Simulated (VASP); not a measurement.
The system is Ca2Sc.

```
CELL_PARAMETERS angstrom
0.00000 4.24319 4.24319
4.24319 0.00000 4.24319
4.24319 4.24319 0.00000
ATOMIC_POSITIONS crystal
Ca 0.62500 0.62500 0.62500
Ca 0.12500 0.62500 0.62500
Ca 0.62500 0.62500 0.12500
Ca 0.62500 0.12500 0.62500
Sc 0.00000 0.00000 0.00000
Sc 0.25000 0.25000 0.25000
```

- Program: VASP 6.6.1
- Task: relaxation of cell and atoms
- Functional: PBE
- Potentials or basis: VASP PAW PBE potentials, release 64 (Ca_sv, Sc_sv)
- Cutoff: 600 eV
- k mesh: 4 × 4 × 4
- Occupations: gaussian, width 0.1 eV
- Spin: no spin polarisation

At the start: pressure 13.0 GPa; volume 25.47 Å³/atom.

Task: How do energy, volume and symmetry change on relaxing?

Result: Over 4 steps the energy falls by 333.9 meV/atom and the volume is 36.27 Å³/atom (+42.4 %); space group Fd-3m (No. 227, to 0.1 Å) before and after.

The path:
| step | energy change (eV) | largest force (eV/Å) | pressure (GPa) | volume (Å³) |
| --- | --- | --- | --- | --- |
| 1 | 0.0000 | 0.0000 | 13.00 | 152.79 |
| 2 | -1.9423 | 0.0000 | 1.46 | 203.19 |
| 3 | -1.9961 | 0.0000 | -0.43 | 222.48 |
| 4 | -2.0032 | 0.0000 | -0.03 | 217.63 |

Final structure:
```
Ca Sc
1.0
     0.00000    4.77418    4.77418
     4.77418    0.00000    4.77418
     4.77418    4.77418    0.00000
Ca Sc
4 2
Direct
  0.62500 0.62500 0.62500
  0.12500 0.62500 0.62500
  0.62500 0.62500 0.12500
  0.62500 0.12500 0.62500
  0.00000 0.00000 0.00000
  0.25000 0.25000 0.25000
```

Caveat: the volume moved by over 15 % at a fixed basis, so the end points are rough; the highest band is partly filled, so the run has too few bands.

Cost: the PBE cell relaxation behind this (6 atoms in its input) took 10 min (wall time) on one MPI rank of Intel Xeon Platinum 8259CL (Skylake/Cascade Lake). Launch command: `mpirun -np 1 vasp_std > vasp.out`. The host was shared with other jobs.
